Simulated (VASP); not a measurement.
# MoSe2 (P-3m1) in VASP: a series of runs, part 2 of 2

VASP 6.6.1. The steps go on from the part before.

### Step 3. Single point, PBE+D3(BJ)

INCAR reads:

```
SYSTEM = MoSe2
ALGO     = Normal         ! electronic algorithm
EDIFF    = 1E-6           ! SCF threshold, eV
ENCUT    = 500            ! plane-wave cutoff, eV
GGA      = PE             ! functional
GGA_COMPAT= .FALSE.      
ISIF     = 2              ! what is computed and relaxed
ISMEAR   = 0              ! smearing method
IVDW     = 12             ! dispersion correction
LASPH    = .TRUE.         ! aspherical terms in the spheres
LCHARG   = .FALSE.        ! write CHGCAR
LREAL    = .FALSE.        ! projectors in reciprocal space
LWAVE    = .FALSE.        ! write WAVECAR
NBANDS   = 64             ! bands
NELM     = 120            ! most SCF steps
PREC     = Accurate       ! precision mode
SIGMA    = 0.02           ! smearing width, eV
```

KPOINTS reads:

```
k-points
0
G
  12 12 1
  0 0 0
```

POSCAR reads:

```
MoSe2
1.0
    3.2771409629      0.0000000000      0.0000000000
   -1.6385704815      2.8380873257      0.0000000000
    0.0000000000      0.0000000000     25.4719665710
Mo Se
4 8
Direct
    0.6666666667      0.3333333333      0.8749442279
    0.6666666667      0.3333333333      0.3750367765
    0.3333333333      0.6666666667      0.6249632235
    0.3333333333      0.6666666667      0.1250557721
    0.3333333333      0.6666666667      0.9406684367
    0.3333333333      0.6666666667      0.4407580035
    0.6666666667      0.3333333333      0.6906867692
    0.6666666667      0.3333333333      0.1907803088
    0.3333333333      0.6666666667      0.8092196912
    0.3333333333      0.6666666667      0.3093132308
    0.6666666667      0.3333333333      0.5592419965
    0.6666666667      0.3333333333      0.0593315633
```

Potentials or basis: VASP PAW PBE potentials, release 64 (Mo_sv, Se).

Started as:

```
> cat potpaw_PBE.64/Mo_sv/POTCAR potpaw_PBE.64/Se/POTCAR > POTCAR
> mpirun -np 1 vasp_std > vasp.out
```

OUTCAR:

```text
SYSTEM = MoSe2
   EDIFF = 1E-6
   ENCUT = 500
   GGA = PE
   ISIF = 2
   ISMEAR = 0
   IVDW = 12
   LASPH = .TRUE.
   LREAL = .FALSE.
   NELM = 120
   PREC = Accurate
 IVDW          = 12

 ion  position               nearest neighbor table
   1  0.667  0.333  0.875-   5 2.53   5 2.53   5 2.53   9 2.53   9 2.53   9 2.53
   2  0.667  0.333  0.375-   6 2.53   6 2.53   6 2.53  10 2.53  10 2.53  10 2.53
   3  0.333  0.667  0.625-  11 2.53  11 2.53  11 2.53   7 2.53   7 2.53   7 2.53
   4  0.333  0.667  0.125-  12 2.53  12 2.53  12 2.53   8 2.53   8 2.53   8 2.53
   5  0.333  0.667  0.941-   1 2.53   1 2.53   1 2.53
   6  0.333  0.667  0.441-   2 2.53   2 2.53   2 2.53
   7  0.667  0.333  0.691-   3 2.53   3 2.53   3 2.53
   8  0.667  0.333  0.191-   4 2.53   4 2.53   4 2.53
   9  0.333  0.667  0.809-   1 2.53   1 2.53   1 2.53
  10  0.333  0.667  0.309-   2 2.53   2 2.53   2 2.53
  11  0.667  0.333  0.559-   3 2.53   3 2.53   3 2.53
  12  0.667  0.333  0.059-   4 2.53   4 2.53   4 2.53

  LATTYP: Found a hexagonal cell.
 ALAT       =     3.2771409629
[... 210 lines left out ...]
      5     -28.6502      2.00000
      6     -28.6502      2.00000
[... 1262 lines left out ...]
     63       9.4312      0.00000
     64       9.4312      0.00000

------------------------ aborting loop because EDIFF is reached ----------------------------------------

 Edisp (eV)   -5.74786

 E8    (eV) :    -2.4797

  FORCE on cell =-STRESS in cart. coord.  units (eV):
  Direction    XX          YY          ZZ          XY          YZ          ZX
  --------------------------------------------------------------------------------------
  -------------------------------------------------------------------------------------
  Total       0.34017     0.34017     0.46706    -0.00000     0.00000     0.00000
  in kB       2.30050     2.30050     3.15865    -0.00000     0.00000     0.00000
  external pressure =        2.59 kB  Pullay stress =        0.00 kB

 VOLUME and BASIS-vectors are now :
 -----------------------------------------------------------------------------
  energy-cutoff  :      500.00
  volume of cell :      236.91
      direct lattice vectors                 reciprocal lattice vectors
     3.277140963  0.000000000  0.000000000     0.305144030  0.176174988  0.000000000
    -1.638570481  2.838087326  0.000000000     0.000000000  0.352349976  0.000000000
     0.000000000  0.000000000 25.471966571     0.000000000  0.000000000  0.039258845

 POSITION                                       TOTAL-FORCE (eV/Angst)
 -----------------------------------------------------------------------------------
      1.63857      0.94603     22.28655         0.000000     -0.000000      0.000345
      1.63857      0.94603      9.55292        -0.000000      0.000000     -0.001014
     -0.00000      1.89206     15.91904         0.000000     -0.000000      0.001014
     -0.00000      1.89206      3.18542        -0.000000      0.000000     -0.000345
     -0.00000      1.89206     23.96067        -0.000000     -0.000000      0.036866
     -0.00000      1.89206     11.22697        -0.000000     -0.000000      0.035715
      1.63857      0.94603     17.59315        -0.000000     -0.000000      0.035526
      1.63857      0.94603      4.85955        -0.000000      0.000000      0.035198
     -0.00000      1.89206     20.61242        -0.000000      0.000000     -0.035198
     -0.00000      1.89206      7.87882         0.000000      0.000000     -0.035526
      1.63857      0.94603     14.24499        -0.000000     -0.000000     -0.035715
      1.63857      0.94603      1.51129         0.000000     -0.000000     -0.036866
 -----------------------------------------------------------------------------------
    total drift:                                0.000000     -0.000000      0.000000

  FREE ENERGIE OF THE ION-ELECTRON SYSTEM (eV)
  ---------------------------------------------------
  free  energy   TOTEN  =       -85.3675114059 eV

  energy  without entropy=      -85.3675114059  energy(sigma->0) =      -85.36751141
```

OSZICAR:

```text
N       E                     dE             d eps       ncg     rms          rms(c)
DAV:   1     0.933381141050E+03    0.93338E+03   -0.55795E+04  2704   0.148E+03
DAV:   2    -0.246029733508E+02   -0.95798E+03   -0.93147E+03  2952   0.383E+02
DAV:   3    -0.817657605525E+02   -0.57163E+02   -0.56089E+02  2968   0.813E+01
DAV:   4    -0.834424961034E+02   -0.16767E+01   -0.16614E+01  3040   0.125E+01
DAV:   5    -0.834836802852E+02   -0.41184E-01   -0.41081E-01  2968   0.180E+00    0.356E+01
DAV:   6    -0.810546060555E+02    0.24291E+01   -0.26528E+01  2720   0.199E+01    0.108E+01
DAV:   7    -0.805642248825E+02    0.49038E+00   -0.18621E+01  2688   0.150E+01    0.968E+00
DAV:   8    -0.796135616605E+02    0.95066E+00   -0.34232E+00  2872   0.703E+00    0.253E+00
DAV:   9    -0.796359295459E+02   -0.22368E-01   -0.38581E-01  3040   0.206E+00    0.158E+00
DAV:  10    -0.796189405016E+02    0.16989E-01   -0.80984E-02  2912   0.119E+00    0.248E-01
DAV:  11    -0.796197718080E+02   -0.83131E-03   -0.43006E-03  3080   0.252E-01    0.133E-01
DAV:  12    -0.796196486023E+02    0.12321E-03   -0.49398E-04  2920   0.973E-02    0.546E-02
DAV:  13    -0.796196387283E+02    0.98740E-05   -0.13394E-04  3128   0.479E-02    0.188E-02
DAV:  14    -0.796196499332E+02   -0.11205E-04   -0.43281E-05  2872   0.253E-02    0.854E-03
DAV:  15    -0.796196507143E+02   -0.78108E-06   -0.24048E-06  2320   0.607E-03
   1 F= -.85367511E+02 E0= -.85367511E+02  d E =-.904764E-66
```

Wall time 7.7 min (1 thread of Oxide Virtual Turin-like, shared host); peak memory 0.4 GiB.

Results:

| Property | Result |
| --- | --- |
| Free energy | -85.3675 eV |
| Pressure | 0.3 GPa |
| Largest force | 0.037 eV/Å |
| Band gap on the k mesh | 0.77 eV |
| Dispersion energy per atom | -0.479 eV |

Forces in eV/Å, atoms in the order of the input:
```
Mo   0.000  0.000  0.000
Mo   0.000  0.000 -0.001
Mo   0.000  0.000  0.001
Mo   0.000  0.000  0.000
Se   0.000  0.000  0.037
Se   0.000  0.000  0.036
Se   0.000  0.000  0.036
Se   0.000  0.000  0.035
Se   0.000  0.000 -0.035
Se   0.000  0.000 -0.036
Se   0.000  0.000 -0.036
Se   0.000  0.000 -0.037
```

Stress tensor (GPa, compression positive):
```
0.23 0.00 0.00
0.00 0.23 0.00
0.00 0.00 0.32
```

### Step 4. Single point, PBE+D3(BJ)

INCAR reads:

```
PREC     = Accurate       # precision mode
ENCUT    = 500            # plane-wave cutoff, eV
EDIFF    = 1E-6           # SCF threshold, eV
ISMEAR   = 0              # smearing method
SIGMA    = 0.02           # smearing width, eV
LREAL    = False          # projectors in reciprocal space
LASPH    = True           # aspherical terms in the spheres
NELM     = 120            # most SCF steps
ALGO     = Normal         # electronic algorithm
ISIF     = 2              # what is computed and relaxed
LWAVE    = False          # write WAVECAR
LCHARG   = False          # write CHGCAR
GGA      = PE             # functional
IVDW     = 12             # dispersion correction
NBANDS   = 64             # bands
GGA_COMPAT= False
```

KPOINTS reads:

```
Automatic mesh
0
Gamma
  12 12 1
```

POSCAR is that of step 3.

Started as:

```
> cat potpaw_PBE.64/Mo_sv/POTCAR potpaw_PBE.64/Se/POTCAR > POTCAR
> mpirun -np 1 vasp_std > vasp.out
```

Run time: 6 min. Hardware: 1 thread of Oxide Virtual Turin-like, shared host; peak memory 0.4 GiB.

The run converged. Its results:

```yaml
Free_energy: -85.3675 eV
Pressure: 0.3 GPa
Largest_force: 0.037 eV/Å
Band_gap_on_the_k_mesh: 0.77 eV
Dispersion_energy_per_atom: -0.479 eV
```

Forces in eV/Å, atoms in the order of the input:
```
Mo   0.000  0.000  0.000
Mo   0.000  0.000 -0.001
Mo   0.000  0.000  0.001
Mo   0.000  0.000  0.000
Se   0.000  0.000  0.037
Se   0.000  0.000  0.036
Se   0.000  0.000  0.036
Se   0.000  0.000  0.035
Se   0.000  0.000 -0.035
Se   0.000  0.000 -0.036
Se   0.000  0.000 -0.036
Se   0.000  0.000 -0.037
```

Stress tensor (GPa, compression positive):
```
0.23 0.00 0.00
0.00 0.23 0.00
0.00 0.00 0.32
```

Levels at points of the mesh, in eV from the valence-band top:
| k point | band 48 | band 49 | band 50 | band 51 | band 52 | band 53 | band 54 | band 55 | band 56 | band 57 |
| --- | --- | --- | --- | --- | --- | --- | --- | --- | --- | --- |
| (0.00, 0.00, 0.00) | -1.19 | -0.69 | -0.16 | -0.16 | 0.00 | 2.47 | 2.47 | 2.48 | 2.48 | 2.48 |
| (0.50, 0.00, 0.00) | -1.17 | -1.13 | -1.03 | -1.03 | -0.87 | 1.55 | 1.58 | 1.58 | 1.61 | 1.79 |
